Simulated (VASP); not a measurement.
# AlP in VASP: further runs

AlP is run at these levels: PBE+D3(BJ); tasks: single point.

Everything below comes from runs of VASP 6.6.1. Logs are shortened: lines on timing, memory, paths and dates and some standing lists are left out, and cuts for length are marked.

**1. The cell of the first run**

The cell holds a slab with vacuum, 4 atoms: a = 3.926 Å, b = 3.926 Å, c = 17.518 Å, α = 90.00°, β = 90.00°, γ = 120.00°.

**2. Single point, PBE+D3(BJ) (layers slid over each other)**

Input file INCAR:

```
ALGO     = Normal         # electronic algorithm
DIPOL    = 0.5 0.5 0.383
EDIFF    = 1E-6           # SCF threshold, eV
ENCUT    = 400            # plane-wave cutoff, eV
GGA      = PE             # functional
GGA_COMPAT= F            
IDIPOL   = 3            
ISIF     = 2              # what is computed and relaxed
ISMEAR   = 0              # smearing method
IVDW     = 12             # dispersion correction
LASPH    = T              # aspherical terms in the spheres
LCHARG   = T              # write CHGCAR
LDIPOL   = T            
LELF     = T              # ELF
LREAL    = F              # projectors in reciprocal space
LVACPOTAV= T            
LVHAR    = T            
LWAVE    = F              # write WAVECAR
NBANDS   = 16             # bands
NELM     = 120            # most SCF steps
NELMDL   = -8           
PREC     = Accurate       # precision mode
SIGMA    = 0.05           # smearing width, eV
```

Input file KPOINTS:

```
k-points
0
Gamma
  9 9 1
```

Input file POSCAR:

```
AlP
1.0
    3.9263056458      0.0000000000      0.0000000000
   -1.9631528229      3.4002804323      0.0000000000
    0.0000000000      0.0000000000     17.5175017991
Al P
2 2
Direct
    0.3333333333      0.6666666667      0.2573854966
    0.6666666667      0.8333333333      0.5090624166
    0.6666666667      0.3333333333      0.2568859448
    0.3333333333      1.1666666667      0.5085628648
```

Potentials or basis: VASP PAW PBE potentials, release 64 (Al, P).

Started as:

```console
$ cat potpaw_PBE.64/Al/POTCAR potpaw_PBE.64/P/POTCAR > POTCAR
$ mpirun -np 1 vasp_std > vasp.out
```

OUTCAR:

```text
EDIFF = 1E-6
   ENCUT = 400
   GGA = PE
   ISIF = 2
   ISMEAR = 0
   IVDW = 12
   LASPH = T
   LREAL = F
   NELM = 120
   NELMDL = -8
   PREC = Accurate
 IVDW          = 12

 ion  position               nearest neighbor table
   1  0.333  0.667  0.257-   3 2.27   3 2.27   3 2.27
   2  0.667  0.833  0.509-   4 2.27   4 2.27   4 2.27
   3  0.667  0.333  0.257-   1 2.27   1 2.27   1 2.27
   4  0.333  0.167  0.509-   2 2.27   2 2.27   2 2.27

  LATTYP: Found a hexagonal cell.
 ALAT       =     3.9263056458
 C/A-ratio  =     4.4615736469

  Lattice vectors:

 A1 = (   3.9263056458,   0.0000000000,   0.0000000000)
 A2 = (  -1.9631528229,   3.4002804323,   0.0000000000)
 A3 = (   0.0000000000,   0.0000000000,  17.5175017991)

Analysis of symmetry for initial positions (statically):
=====================================================================
 Subroutine PRICEL returns:
 Original cell was already a primitive cell.

 Routine SETGRP: Setting up the symmetry group for a
 hexagonal supercell.

 Subroutine GETGRP returns: Found  2 space group operations
 (whereof  2 operations were pure point group operations)
 out of a pool of 24 trial point group operations.

The static configuration has the point symmetry C_1h.

Analysis of symmetry for dynamics (positions and initial velocities):
=====================================================================
 Subroutine PRICEL returns:
 Original cell was already a primitive cell.

 Routine SETGRP: Setting up the symmetry group for a
 hexagonal supercell.

 Subroutine GETGRP returns: Found  2 space group operations
 (whereof  2 operations were pure point group operations)
 out of a pool of 24 trial point group operations.

The dynamic configuration has the point symmetry C_1h.

 Subroutine INISYM returns: Found  2 space group operations
 (whereof  2 operations are pure point group operations),
 and found     1 'primitive' translations

----------------------------------------------------------------------------------------

                                     Primitive cell

  volume of cell :     233.8681

  direct lattice vectors                    reciprocal lattice vectors
     3.926305646  0.000000000  0.000000000     0.254692347  0.147046695  0.000000000
    -1.963152823  3.400280432  0.000000000     0.000000000  0.294093390  0.000000000
     0.000000000  0.000000000 17.517501799     0.000000000  0.000000000  0.057085766

  length of vectors
     3.926305646  3.926305646 17.517501799     0.294093390  0.294093390  0.057085766

  position of ions in fractional coordinates (direct lattice)
     0.333333333  0.666666667  0.257385497
     0.666666667  0.833333333  0.509062417
     0.666666667  0.333333333  0.256885945
     0.333333333  0.166666667  0.508562865

  ion indices of the primitive-cell ions
   primitive index   ion index
                 1           1
                 2           2
                 3           3
                 4           4

----------------------------------------------------------------------------------------

 KPOINTS: k-points

Automatic generation of k-mesh.
 Grid dimensions read from file:
 generate k-points for:    9    9    1

 Generating k-lattice:

  Cartesian coordinates                     Fractional coordinates (reciprocal lattice)
     0.028299150  0.016338522  0.000000000     0.111111111  0.000000000  0.000000000
     0.000000000  0.032677043  0.000000000     0.000000000  0.111111111  0.000000000
     0.000000000  0.000000000  0.057085766     0.000000000  0.000000000  1.000000000

  Length of vectors
     0.032677043  0.032677043  0.057085766

  Shift w.r.t. Gamma in fractional coordinates (k-lattice)
     0.000000000  0.000000000  0.000000000

 Subroutine IBZKPT returns following result:
 ===========================================

 Found     25 irreducible k-points:

 Following reciprocal coordinates:
            Coordinates               Weight
  0.000000  0.000000  0.000000      1.000000
  0.111111 -0.000000  0.000000      2.000000
  0.000000  0.111111  0.000000      4.000000
  0.222222 -0.000000  0.000000      2.000000
  0.000000  0.222222  0.000000      4.000000
  0.333333 -0.000000  0.000000      2.000000
[... 16 lines left out ...]
 -0.222222 -0.444444  0.000000      4.000000
  0.444444  0.333333  0.000000      4.000000
   k-points           NKPTS =     25   k-points in BZ     NKDIM =     25   number of bands    NBANDS=     16
   number of dos      NEDOS =    301   number of ions     NIONS =      4
   total plane-waves  NPLWV =  94080
   dimension x,y,z NGX =    28 NGY =   28 NGZ =  120
   dimension x,y,z NGXF=    56 NGYF=   56 NGZF=  240
   ions per type =               2   2
   NGX,Y,Z   is equivalent  to a cutoff of  11.86, 11.86, 11.39 a.u.
   NGXF,Y,Z  is equivalent  to a cutoff of  23.71, 23.71, 22.78 a.u.
 SYSTEM =  unknown system
   PREC   = accura    normal or accurate (medium, high low for compatibility)
   ISTART =      0    job   : 0-new  1-cont  2-samecut
   ICHARG =      2    charge: 1-file 2-atom 10-const
   ISPIN  =      1    spin polarized calculation?
   LNONCOLLINEAR =      F non collinear calculations
   LSORBIT =      F    spin-orbit coupling
   LASPH  =      T    aspherical Exc in radial PAW
   ENCUT  =  400.0 eV  29.40 Ry    5.42 a.u.   6.40  6.40 28.57*2*pi/ulx,y,z
   NELM   =    120;   NELMIN=  2; NELMDL= -8     # of ELM steps
   EDIFF  = 0.1E-05   stopping-criterion for ELM
   LREAL  =      F    real-space projection
   EDIFFG = 0.1E-04   stopping-criterion for IOM
   NSW    =      0    number of steps for IOM
   IBRION =     -1    ionic relax: 0-MD 1-quasi-New 2-CG
   NFREE  =      0    steps in history (QN), initial steepest desc. (CG)
   ISIF   =      2    stress and relaxation
   ISYM   =      2    0-nonsym 1-usesym 2-fastsym
   POTIM  = 0.5000    time-step for ionic-motion
   TEBEG  =    0.0;   TEEND  =   0.0 temperature during run
   PSTRESS=    0.0 pullay stress
   NELECT =      16.0000    total number of electrons
   NUPDOWN=      -1.0000    fix difference up-down
   EMIN   =  10.00;   EMAX   =-10.00  energy-range for DOS
   EFERMI =   0.00;   METHOD = LEGACY
   ISMEAR =     0;   SIGMA  =   0.05  broadening in eV -4-tet -1-fermi 0-gaus
   EFERMI_NEDOS =   21; number of points for ismear=-14 and -15
   IALGO  =     38    algorithm
   IMIX   =      4    mixing-type and parameters
     AMIX     =   0.40;   BMIX     =  1.00
     AMIX_MAG =   1.60;   BMIX_MAG =  1.00
  volume/ion in A,a.u.               =      58.47       394.55
  Fermi-wavevector in a.u.,A,eV,Ry     =   0.669563  1.265290  6.099682  0.448314
  Thomas-Fermi vector in A             =   1.744815
   LORBIT       =      0    0 simple, 1 ext, 2 COOP (PROOUT), +10 PAW based schemes
   GGA     = PE    functional components
   LHFCALC =     F    Hartree Fock is set to
   AEXX    =    0.0000 exact exchange contribution
   IVDW    =    12    specifies the selected vdW correction
   LEPSILON=     F    determine dielectric tensor
   LRPA    =     F    only Hartree local field effects (RPA)
 non-spin polarized calculation
 Gauss-broadening in eV      SIGMA  =   0.05
  energy-cutoff  :      400.00
  volume of cell :      233.87
 maximum number of plane-waves:      4281
 NGX is ok and might be reduce to    28
   NGX = 13   NGY = 13   NGZ = 57

 number of electron      15.9999998 magnetization

 dipolmoment           0.000000      0.000000     -0.003333 electrons x Angstroem

 Free energy of the ion-electron system (eV)
  ---------------------------------------------------
  ext. energy  EPLUGINS =         0.00000000
  ---------------------------------------------------
  free energy    TOTEN  =       -18.65987500 eV

  energy without entropy =      -18.65987500  energy(sigma->0) =      -18.65987500

 E-fermi :  -1.4985     XC(G=0):  -4.2322

 val. band max:       -1.7142655340   @ k =   0.3333   0.3333   0.0000
 cond. band min:       0.3339116806   @ k =   0.0000   0.0000   0.0000
 fundamental gap:      2.0481772146
 Fermi energy:        -1.4984533500

 k-point     1 :       0.0000    0.0000    0.0000
  band No.  band energies     occupation
      1     -12.5202      2.00000
      2     -12.4435      2.00000
      3      -4.1516      2.00000
      4      -3.4076      2.00000
      5      -2.8257      2.00000
      6      -2.8138      2.00000
[... 8 lines left out ...]
     15       2.7489      0.00000
     16       3.0424      0.00000

 k-point     2 :       0.1111   -0.0000    0.0000
  band No.  band energies     occupation
      1     -12.4089      2.00000
      2     -12.3334      2.00000
      3      -4.0304      2.00000
      4      -3.5902      2.00000
      5      -3.5496      2.00000
      6      -3.2789      2.00000
[... 8 lines left out ...]
     15       3.1770      0.00000
     16       3.1863      0.00000

 k-point     3 :       0.0000    0.1111    0.0000
  band No.  band energies     occupation
      1     -12.4088      2.00000
      2     -12.3334      2.00000
      3      -4.0302      2.00000
      4      -3.5967      2.00000
      5      -3.5504      2.00000
      6      -3.2807      2.00000
[... 8 lines left out ...]
     15       3.1450      0.00000
     16       3.2220      0.00000

 k-point     4 :       0.2222   -0.0000    0.0000
  band No.  band energies     occupation
      1     -12.0929      2.00000
      2     -12.0216      2.00000
      3      -4.9616      2.00000
      4      -4.9271      2.00000
      5      -3.6512      2.00000
      6      -3.3204      2.00000
[... 8 lines left out ...]
     15       3.9813      0.00000
     16       4.2610      0.00000
[... 324 lines left out ...]
 k-point    22 :       0.3333    0.2222    0.0000
  band No.  band energies     occupation
      1     -11.0896      2.00000
      2     -11.0449      2.00000
      3      -6.9149      2.00000
      4      -6.8882      2.00000
      5      -5.0009      2.00000
      6      -4.9624      2.00000
[... 8 lines left out ...]
     15       4.5382      0.00000
     16       4.8555      0.00000

 k-point    23 :      -0.2222   -0.4444    0.0000
  band No.  band energies     occupation
      1     -11.0898      2.00000
      2     -11.0427      2.00000
      3      -6.9594      2.00000
      4      -6.8530      2.00000
      5      -5.0068      2.00000
      6      -4.9508      2.00000
[... 8 lines left out ...]
     15       4.4815      0.00000
     16       4.9985      0.00000

 k-point    24 :       0.4444    0.3333    0.0000
  band No.  band energies     occupation
      1     -11.0897      2.00000
      2     -11.0436      2.00000
      3      -6.9461      2.00000
      4      -6.8626      2.00000
      5      -5.0036      2.00000
      6      -4.9564      2.00000
[... 8 lines left out ...]
     15       4.3756      0.00000
     16       5.0407      0.00000

 [... further k-points ...]

------------------------ aborting loop because EDIFF is reached ----------------------------------------

 Edisp (eV)   -0.64041

 E8    (eV) :    -0.2706

  FORCE on cell =-STRESS in cart. coord.  units (eV):
  Direction    XX          YY          ZZ          XY          YZ          ZX
  --------------------------------------------------------------------------------------
  -------------------------------------------------------------------------------------
  Total      -0.16097    -0.19801    -0.34991     0.03208    -0.04976    -0.08618
  in kB      -1.10279    -1.35654    -2.39719     0.21975    -0.34086    -0.59039
  external pressure =       -1.62 kB  Pullay stress =        0.00 kB

 VOLUME and BASIS-vectors are now :
 -----------------------------------------------------------------------------
  energy-cutoff  :      400.00
  volume of cell :      233.87
      direct lattice vectors                 reciprocal lattice vectors
     3.926305646  0.000000000  0.000000000     0.254692347  0.147046695  0.000000000
    -1.963152823  3.400280432  0.000000000     0.000000000  0.294093390  0.000000000
     0.000000000  0.000000000 17.517501799     0.000000000  0.000000000  0.057085766

 POSITION                                       TOTAL-FORCE (eV/Angst)
 -----------------------------------------------------------------------------------
     -0.00000      2.26685      4.50875        -0.019049     -0.010998      0.050057
      0.98158      2.83357      8.91750         0.019125      0.011042     -0.050706
      1.96315      1.13343      4.50000         0.038620      0.022297      0.024450
      0.98158      0.56671      8.90875        -0.038695     -0.022341     -0.023800
 -----------------------------------------------------------------------------------
    total drift:                                0.000000      0.000000     -0.000077

  FREE ENERGIE OF THE ION-ELECTRON SYSTEM (eV)
  ---------------------------------------------------
  free  energy   TOTEN  =       -19.3002890433 eV

  energy  without entropy=      -19.3002890433  energy(sigma->0) =      -19.30028904

 vacuum level on the upper side and lower side of the slab         3.476         3.521
```

It took 1.7 min on 1 thread of Intel Xeon 8481C, shared host; peak memory 0.3 GiB.

Results:

| Property | Result |
| --- | --- |
| Free energy | -19.3003 eV |
| Largest force | 0.055 eV/Å |
| Band gap on the k mesh | 2.05 eV (least direct gap 2.14 eV) |
| Dispersion energy per atom | -0.160 eV |

Forces in eV/Å, atoms in the order of the input:
```
Al  -0.019 -0.011  0.050
Al   0.019  0.011 -0.051
P    0.039  0.022  0.024
P   -0.039 -0.022 -0.024
```

Caveat: the cell differs from its parent crystal (layers slid over each other).

**3. Single point, PBE+D3(BJ) (layers slid over each other)**

Input file INCAR:

```
SYSTEM = AlP
PREC = Accurate
ENCUT = 400
EDIFF = 1E-6
ISMEAR = 0
SIGMA = 0.05
LREAL = .False.
LASPH = .True.
NELM = 120
ALGO = Normal
ISIF = 2
LWAVE = .False.
LCHARG = .False.
LDIPOL = .True.
IDIPOL = 3
DIPOL = 0.5 0.5 0.383
GGA = PE
IVDW = 12
NBANDS = 16
GGA_COMPAT = .False.
NELMDL = -8
```

Input file KPOINTS:

```
regular mesh
0
Gamma
  9 9 1
  0 0 0
```

Input file POSCAR:

```
AlP
1.0
    3.9263056458      0.0000000000      0.0000000000
   -1.9631528229      3.4002804323      0.0000000000
    0.0000000000      0.0000000000     17.5175017991
Al P
2 2
Direct
    0.3333333333      0.6666666667      0.2573854966
    0.5000000000      1.0000000000      0.5090624166
    0.6666666667      0.3333333333      0.2568859448
    0.1666666667      1.3333333333      0.5085628648
```

Potentials or basis: VASP PAW PBE potentials, release 64 (Al, P).

Started as:

```console
$ cat potpaw_PBE.64/Al/POTCAR potpaw_PBE.64/P/POTCAR > POTCAR
$ mpirun -np 1 vasp_std > vasp.out
```

Wall time 3 min (1 thread of Intel Xeon 8481C, shared host); peak memory 0.3 GiB.

It converged, with:

| Quantity | Value |
| --- | --- |
| Free energy | -19.3246 eV |
| Largest force | 0.089 eV/Å |
| Band gap on the k mesh | 2.10 eV (least direct gap 2.16 eV) |
| Dispersion energy per atom | -0.160 eV |

Forces on the atoms (eV/Å):
```
Al   0.000 -0.017  0.087
Al   0.000  0.017 -0.088
P    0.000 -0.013  0.039
P    0.000  0.013 -0.039
```

Levels at points of the mesh, in eV from the valence-band top:
```
           k point  band 5  band 6  band 7  band 8  band 9  band 10  band 11  band 12
(0.00, 0.00, 0.00)   -1.00   -1.00   -0.97   -0.96    2.19     2.58     4.40     4.48
```

Caveat: the cell differs from its parent crystal (layers slid over each other).
